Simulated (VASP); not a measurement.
# MoSeS in VASP: single point with PBEsol

Aim: the single point of MoSeS with PBEsol.

Program: VASP 6.6.1. These are calculated values, not measurements. Logs are shortened: lines on timing, memory, paths and dates and some standing lists are left out, and cuts for length are marked.

## Step 1: The cell of the first run

The cell holds a slab with vacuum, 3 atoms: a = 3.205 Å, b = 3.205 Å, c = 24.520 Å, α = 90.00°, β = 90.00°, γ = 120.00°.

## Step 2: Single point, PBEsol

File INCAR:

```
  PREC = Accurate
  ENCUT = 400
  EDIFF = 1E-6
  ISMEAR = 0
  SIGMA = 0.04
  LREAL = False
  LASPH = True
  NELM = 120
  ALGO = Normal
  ISIF = 2
  LWAVE = False
  LCHARG = True
  LDIPOL = True
  IDIPOL = 3
  DIPOL = 0.5 0.5 0.626
  GGA = PS
  LELF = True
  LVHAR = True
  LVACPOTAV = True
  NBANDS = 20
  GGA_COMPAT = False
  NELMDL = -8
```

File KPOINTS:

```
Automatic mesh
0
Gamma
  12 12 1
```

File POSCAR:

```
MoSeS
1.0
    3.2045863062      0.0000000000      0.0000000000
   -1.6022931531      2.7752531498      0.0000000000
    0.0000000000      0.0000000000     24.5200000000
S Mo Se
1 1 1
Direct
    0.3333333333      0.6666666667      0.5612939761
    0.6666666667      0.3333333333      0.6238563863
    0.3333333333      0.6666666667      0.6932305811
```

Potentials or basis: VASP PAW PBE potentials, release 64 (S, Mo_sv, Se).

Run with:

```console
$ cat potpaw_PBE.64/S/POTCAR potpaw_PBE.64/Mo_sv/POTCAR potpaw_PBE.64/Se/POTCAR > POTCAR
$ mpirun -np 1 vasp_std > vasp.out
```

OUTCAR:

```text
PREC = Accurate
   ENCUT = 400
   EDIFF = 1E-6
   ISMEAR = 0
   LREAL = False
   LASPH = True
   NELM = 120
   ISIF = 2
   GGA = PS
   NELMDL = -8

 ion  position               nearest neighbor table
   1  0.333  0.667  0.561-   2 2.40   2 2.40   2 2.40
   2  0.667  0.333  0.624-   1 2.40   1 2.40   1 2.40   3 2.51   3 2.51   3 2.51
   3  0.333  0.667  0.693-   2 2.51   2 2.51   2 2.51

  LATTYP: Found a hexagonal cell.
 ALAT       =     3.2045863062
 C/A-ratio  =     7.6515336637

  Lattice vectors:

 A1 = (   3.2045863062,   0.0000000000,   0.0000000000)
 A2 = (  -1.6022931531,   2.7752531498,   0.0000000000)
 A3 = (   0.0000000000,   0.0000000000,  24.5200000000)

Analysis of symmetry for initial positions (statically):
=====================================================================
 Subroutine PRICEL returns:
 Original cell was already a primitive cell.

 Routine SETGRP: Setting up the symmetry group for a
 hexagonal supercell.

 Subroutine GETGRP returns: Found  6 space group operations
 (whereof  6 operations were pure point group operations)
 out of a pool of 24 trial point group operations.

The static configuration has the point symmetry C_3v.

Analysis of symmetry for dynamics (positions and initial velocities):
=====================================================================
 Subroutine PRICEL returns:
 Original cell was already a primitive cell.

 Routine SETGRP: Setting up the symmetry group for a
 hexagonal supercell.

 Subroutine GETGRP returns: Found  6 space group operations
 (whereof  6 operations were pure point group operations)
 out of a pool of 24 trial point group operations.

The dynamic configuration has the point symmetry C_3v.

 Subroutine INISYM returns: Found  6 space group operations
 (whereof  6 operations are pure point group operations),
 and found     1 'primitive' translations

----------------------------------------------------------------------------------------

                                     Primitive cell

  volume of cell :     218.0696

  direct lattice vectors                    reciprocal lattice vectors
     3.204586306  0.000000000  0.000000000     0.312052760  0.180163745  0.000000000
    -1.602293153  2.775253150  0.000000000     0.000000000  0.360327489  0.000000000
     0.000000000  0.000000000 24.520000000     0.000000000  0.000000000  0.040783034

  length of vectors
     3.204586306  3.204586306 24.520000000     0.360327489  0.360327489  0.040783034

  position of ions in fractional coordinates (direct lattice)
     0.333333333  0.666666667  0.561293976
     0.666666667  0.333333333  0.623856386
     0.333333333  0.666666667  0.693230581

  ion indices of the primitive-cell ions
   primitive index   ion index
                 1           1
                 2           2
                 3           3

----------------------------------------------------------------------------------------

 KPOINTS: Automatic mesh

Automatic generation of k-mesh.
 Grid dimensions read from file:
 generate k-points for:   12   12    1

 Generating k-lattice:

  Cartesian coordinates                     Fractional coordinates (reciprocal lattice)
     0.026004397  0.015013645  0.000000000     0.083333333  0.000000000  0.000000000
     0.000000000  0.030027291  0.000000000     0.000000000  0.083333333  0.000000000
     0.000000000  0.000000000  0.040783034     0.000000000  0.000000000  1.000000000

  Length of vectors
     0.030027291  0.030027291  0.040783034

  Shift w.r.t. Gamma in fractional coordinates (k-lattice)
     0.000000000  0.000000000  0.000000000

 Subroutine IBZKPT returns following result:
 ===========================================

 Found     19 irreducible k-points:

 Following reciprocal coordinates:
            Coordinates               Weight
  0.000000  0.000000  0.000000      1.000000
  0.083333  0.000000  0.000000      6.000000
  0.166667  0.000000  0.000000      6.000000
  0.250000  0.000000  0.000000      6.000000
  0.333333 -0.000000  0.000000      6.000000
  0.416667  0.000000  0.000000      6.000000
[... 11 lines left out ...]
  0.333333  0.250000  0.000000     12.000000
  0.333333  0.333333  0.000000      2.000000
   k-points           NKPTS =     19   k-points in BZ     NKDIM =     19   number of bands    NBANDS=     20
   number of dos      NEDOS =    301   number of ions     NIONS =      3
   total plane-waves  NPLWV =  92160
   dimension x,y,z NGX =    24 NGY =   24 NGZ =  160
   dimension x,y,z NGXF=    48 NGYF=   48 NGZF=  320
   ions per type =               1   1   1
   NGX,Y,Z   is equivalent  to a cutoff of  12.45, 12.45, 10.85 a.u.
   NGXF,Y,Z  is equivalent  to a cutoff of  24.90, 24.90, 21.70 a.u.
 SYSTEM =  unknown system
   PREC   = accura    normal or accurate (medium, high low for compatibility)
   ISTART =      0    job   : 0-new  1-cont  2-samecut
   ICHARG =      2    charge: 1-file 2-atom 10-const
   ISPIN  =      1    spin polarized calculation?
   LNONCOLLINEAR =      F non collinear calculations
   LSORBIT =      F    spin-orbit coupling
   LASPH  =      T    aspherical Exc in radial PAW
   ENCUT  =  400.0 eV  29.40 Ry    5.42 a.u.   5.23  5.23 39.99*2*pi/ulx,y,z
   NELM   =    120;   NELMIN=  2; NELMDL= -8     # of ELM steps
   EDIFF  = 0.1E-05   stopping-criterion for ELM
   LREAL  =      F    real-space projection
   EDIFFG = 0.1E-04   stopping-criterion for IOM
   NSW    =      0    number of steps for IOM
   IBRION =     -1    ionic relax: 0-MD 1-quasi-New 2-CG
   NFREE  =      0    steps in history (QN), initial steepest desc. (CG)
   ISIF   =      2    stress and relaxation
   ISYM   =      2    0-nonsym 1-usesym 2-fastsym
   POTIM  = 0.5000    time-step for ionic-motion
   TEBEG  =    0.0;   TEEND  =   0.0 temperature during run
   PSTRESS=    0.0 pullay stress
   NELECT =      26.0000    total number of electrons
   NUPDOWN=      -1.0000    fix difference up-down
   EMIN   =  10.00;   EMAX   =-10.00  energy-range for DOS
   EFERMI =   0.00;   METHOD = LEGACY
   ISMEAR =     0;   SIGMA  =   0.04  broadening in eV -4-tet -1-fermi 0-gaus
   EFERMI_NEDOS =   21; number of points for ismear=-14 and -15
   IALGO  =     38    algorithm
   IMIX   =      4    mixing-type and parameters
     AMIX     =   0.40;   BMIX     =  1.00
     AMIX_MAG =   1.60;   BMIX_MAG =  1.00
  volume/ion in A,a.u.               =      72.69       490.54
  Fermi-wavevector in a.u.,A,eV,Ry     =   0.805751  1.522649  8.833377  0.649235
  Thomas-Fermi vector in A             =   1.914055
   LORBIT       =      0    0 simple, 1 ext, 2 COOP (PROOUT), +10 PAW based schemes
   GGA     = PS    functional components
   LHFCALC =     F    Hartree Fock is set to
   AEXX    =    0.0000 exact exchange contribution
   IVDW    =     0    specifies the selected vdW correction
   LEPSILON=     F    determine dielectric tensor
   LRPA    =     F    only Hartree local field effects (RPA)
 non-spin polarized calculation
 Gauss-broadening in eV      SIGMA  =   0.04
  energy-cutoff  :      400.00
  volume of cell :      218.07
 maximum number of plane-waves:      4004
 NGX is ok and might be reduce to    24
   NGX = 11   NGY = 11   NGZ = 79

 dipolmoment           0.000000      0.000000      0.000018 electrons x Angstroem

 number of electron      25.9999996 magnetization

 dipolmoment           0.000000      0.000000     -0.034449 electrons x Angstroem

 Free energy of the ion-electron system (eV)
  ---------------------------------------------------
  ext. energy  EPLUGINS =         0.00000000
  ---------------------------------------------------
  free energy    TOTEN  =       -22.47945338 eV

  energy without entropy =      -22.47945338  energy(sigma->0) =      -22.47945338

 E-fermi :  -2.1572     XC(G=0):  -3.2446

 val. band max:       -2.5314259371   @ k =   0.3333   0.3333   0.0000
 cond. band min:      -0.8226558221   @ k =   0.3333   0.3333   0.0000
 fundamental gap:      1.7087701151
 Fermi energy:        -2.1571962144

 k-point     1 :       0.0000    0.0000    0.0000
  band No.  band energies     occupation
      1     -63.2020      2.00000
      2     -37.4172      2.00000
      3     -37.1756      2.00000
      4     -37.1756      2.00000
      5     -16.8867      2.00000
      6     -15.5300      2.00000
[... 12 lines left out ...]
     19       3.1053      0.00000
     20       3.1360      0.00000

 k-point     2 :       0.0833    0.0000    0.0000
  band No.  band energies     occupation
      1     -63.1997      2.00000
      2     -37.4125      2.00000
      3     -37.1999      2.00000
      4     -37.1811      2.00000
      5     -16.7828      2.00000
      6     -15.4781      2.00000
[... 12 lines left out ...]
     19       3.2711      0.00000
     20       3.2938      0.00000

 k-point     3 :       0.1667    0.0000    0.0000
  band No.  band energies     occupation
      1     -63.1933      2.00000
      2     -37.3992      2.00000
      3     -37.2655      2.00000
      4     -37.1962      2.00000
      5     -16.4854      2.00000
      6     -15.3304      2.00000
[... 12 lines left out ...]
     19       3.6698      0.00000
     20       3.7117      0.00000

 k-point     4 :       0.2500    0.0000    0.0000
  band No.  band energies     occupation
      1     -63.1846      2.00000
      2     -37.3810      2.00000
      3     -37.3539      2.00000
      4     -37.2167      2.00000
      5     -16.0396      2.00000
      6     -15.1118      2.00000
[... 12 lines left out ...]
     19       4.2674      0.00000
     20       4.3519      0.00000

 k-point     5 :       0.3333   -0.0000    0.0000
  band No.  band energies     occupation
      1     -63.1758      2.00000
      2     -37.4413      2.00000
      3     -37.3627      2.00000
      4     -37.2371      2.00000
      5     -15.5305      2.00000
      6     -14.8678      2.00000
[... 12 lines left out ...]
     19       4.8851      0.00000
     20       5.0816      0.00000

 k-point     6 :       0.4167    0.0000    0.0000
  band No.  band energies     occupation
      1     -63.1694      2.00000
      2     -37.5043      2.00000
      3     -37.3493      2.00000
      4     -37.2520      2.00000
      5     -15.1007      2.00000
      6     -14.6639      2.00000
[... 12 lines left out ...]
     19       4.9457      0.00000
     20       5.1378      0.00000

 k-point     7 :       0.5000    0.0000    0.0000
  band No.  band energies     occupation
      1     -63.1671      2.00000
      2     -37.5273      2.00000
      3     -37.3444      2.00000
      4     -37.2574      2.00000
      5     -14.9291      2.00000
      6     -14.5793      2.00000
[... 12 lines left out ...]
     19       5.1438      0.00000
     20       5.3876      0.00000
[... 162 lines left out ...]
 k-point    15 :       0.3333    0.1667    0.0000
  band No.  band energies     occupation
      1     -63.1671      2.00000
      2     -37.4833      2.00000
      3     -37.3443      2.00000
      4     -37.3027      2.00000
      5     -14.9530      2.00000
      6     -14.5732      2.00000
[... 12 lines left out ...]
     19       5.5911      0.00000
     20       6.1316      0.00000

 k-point    16 :       0.4167    0.1667    0.0000
  band No.  band energies     occupation
      1     -63.1651      2.00000
      2     -37.4986      2.00000
      3     -37.3401      2.00000
      4     -37.3122      2.00000
      5     -14.8038      2.00000
      6     -14.4936      2.00000
[... 12 lines left out ...]
     19       6.1109      0.00000
     20       6.5897      0.00000

 k-point    17 :       0.2500    0.2500    0.0000
  band No.  band energies     occupation
      1     -63.1671      2.00000
      2     -37.4626      2.00000
      3     -37.3444      2.00000
      4     -37.3239      2.00000
      5     -14.9610      2.00000
      6     -14.5710      2.00000
[... 12 lines left out ...]
     19       5.5464      0.00000
     20       5.9470      0.00000

 k-point    18 :       0.3333    0.2500    0.0000
  band No.  band energies     occupation
      1     -63.1639      2.00000
      2     -37.4669      2.00000
      3     -37.3590      2.00000
      4     -37.3376      2.00000
      5     -14.7311      2.00000
      6     -14.4419      2.00000
[... 12 lines left out ...]
     19       5.3963      0.00000
     20       6.5235      0.00000

 k-point    19 :       0.3333    0.3333    0.0000
  band No.  band energies     occupation
      1     -63.1627      2.00000
      2     -37.4405      2.00000
      3     -37.4000      2.00000
      4     -37.3352      2.00000
      5     -14.6495      2.00000
      6     -14.3892      2.00000
[... 12 lines left out ...]
     19       4.6268      0.00000
     20       6.9006      0.00000

------------------------ aborting loop because EDIFF is reached ----------------------------------------

  FORCE on cell =-STRESS in cart. coord.  units (eV):
  Direction    XX          YY          ZZ          XY          YZ          ZX
  --------------------------------------------------------------------------------------
  -------------------------------------------------------------------------------------
  Total       -0.2226539     -0.2226539     -0.4299947      0.0000000     -0.0000000      0.0000000
  in kB       -1.6358592     -1.6358592     -3.1592114      0.0000000     -0.0000000      0.0000000
  external PRESSURE =      -2.1436432 kB  Pullay stress =       0.0000000 kB

 VOLUME and BASIS-vectors are now :
 -----------------------------------------------------------------------------
  energy-cutoff  :      400.00
  volume of cell :      218.07
      direct lattice vectors                 reciprocal lattice vectors
     3.204586306  0.000000000  0.000000000     0.312052760  0.180163745  0.000000000
    -1.602293153  2.775253150  0.000000000     0.000000000  0.360327489  0.000000000
     0.000000000  0.000000000 24.520000000     0.000000000  0.000000000  0.040783034

 POSITION                                       TOTAL-FORCE (eV/Angst)
 -----------------------------------------------------------------------------------
     -0.00000      1.85017     13.76293        -0.000000      0.000000      0.167855
      1.60229      0.92508     15.29696         0.000000      0.000000     -0.132772
     -0.00000      1.85017     16.99801        -0.000000      0.000000     -0.035083
 -----------------------------------------------------------------------------------
    total drift:                               -0.000000      0.000000      0.000819

  FREE ENERGIE OF THE ION-ELECTRON SYSTEM (eV)
  ---------------------------------------------------
  free  energy   TOTEN  =       -22.4794533819 eV

  energy  without entropy=      -22.4794533819  energy(sigma->0) =      -22.47945338

 vacuum level on the upper side and lower side of the slab         2.775         3.476
```

It took 46 s on 1 thread of Intel Xeon 6975P-C (Granite Rapids), shared host; peak memory 0.29 GiB.

Results:

| Property | Result |
| --- | --- |
| Free energy | -22.4795 eV |
| Largest force | 0.168 eV/Å |
| Band gap on the k mesh | 1.71 eV |

Forces in eV/Å, atoms in the order of the input:
```
S    0.000  0.000  0.168
Mo   0.000  0.000 -0.133
Se   0.000  0.000 -0.035
```

Levels at points of the mesh, in eV from the valence-band top:
| k point | band 9 | band 10 | band 11 | band 12 | band 13 | band 14 | band 15 | band 16 | band 17 | band 18 |
| --- | --- | --- | --- | --- | --- | --- | --- | --- | --- | --- |
| (0.00, 0.00, 0.00) | -2.43 | -2.00 | -1.14 | -1.14 | -0.11 | 2.93 | 2.93 | 3.31 | 3.31 | 4.87 |
| (0.50, 0.00, 0.00) | -3.98 | -2.98 | -1.95 | -0.66 | -0.66 | 2.24 | 2.63 | 3.77 | 4.32 | 5.87 |

Caveat: the PAW data sets were made with another functional, which shifts forces and pressure a little.
